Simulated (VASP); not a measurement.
A run of VASP 6.6.1 is set up as follows.

The input INCAR:

```
SYSTEM = MoS2
  PREC = Accurate
  ENCUT = 400
  EDIFF = 1E-6
  ISMEAR = 0
  SIGMA = 0.04
  LREAL = .FALSE.
  LASPH = .TRUE.
  NELM = 120
  ALGO = Normal
  ISIF = 2
  LWAVE = .FALSE.
  LCHARG = .TRUE.
  LDIPOL = .TRUE.
  IDIPOL = 3
  DIPOL = 0.5 0.5 0.687
  GGA = PS
  IVDW = 12
  LELF = .TRUE.
  LVHAR = .TRUE.
  LVACPOTAV = .TRUE.
  NBANDS = 20
  GGA_COMPAT = .FALSE.
  NELMDL = -8
```

The input KPOINTS:

```
regular mesh
0
G
  18 18 1
  0 0 0
```

The input POSCAR:

```
MoS2
1.0
    3.1168845611      0.0000000000      0.0000000000
   -1.5584422806      2.6993012105      0.0000000000
    0.0000000000      0.0000000000     27.6115675565
S Mo
2 1
Direct
    0.6666666667      0.3333333333      0.6296641345
    0.6666666667      0.3333333333      0.7436420963
    0.0000000000      1.0000000000      0.6870121510
```

Potentials or basis: VASP PAW PBE potentials, release 64 (S, Mo_sv).

Run with:

```bash
$ cat potpaw_PBE.64/S/POTCAR potpaw_PBE.64/Mo_sv/POTCAR > POTCAR
$ mpirun -np 1 vasp_std > vasp.out
```

What does it give for the largest force?

0.337 eV/Å.

Estimate the dispersion energy per atom.

-0.250 eV.

Estimate the band gap on the k mesh.

1.89 eV (least direct gap 1.92 eV).

Forces on the atoms (eV/Å):
```
S    0.000  0.000  0.337
S    0.000  0.000 -0.025
Mo   0.000  0.000 -0.312
```

Caveat: the PAW data sets were made with another functional, which shifts forces and pressure a little.

Cost: the PBEsol+D3(BJ) single point behind this (3 atoms in its input) needed 2.7 min on one MPI rank of Intel Xeon (Emerald Rapids). The host was shared, so the time is rough.
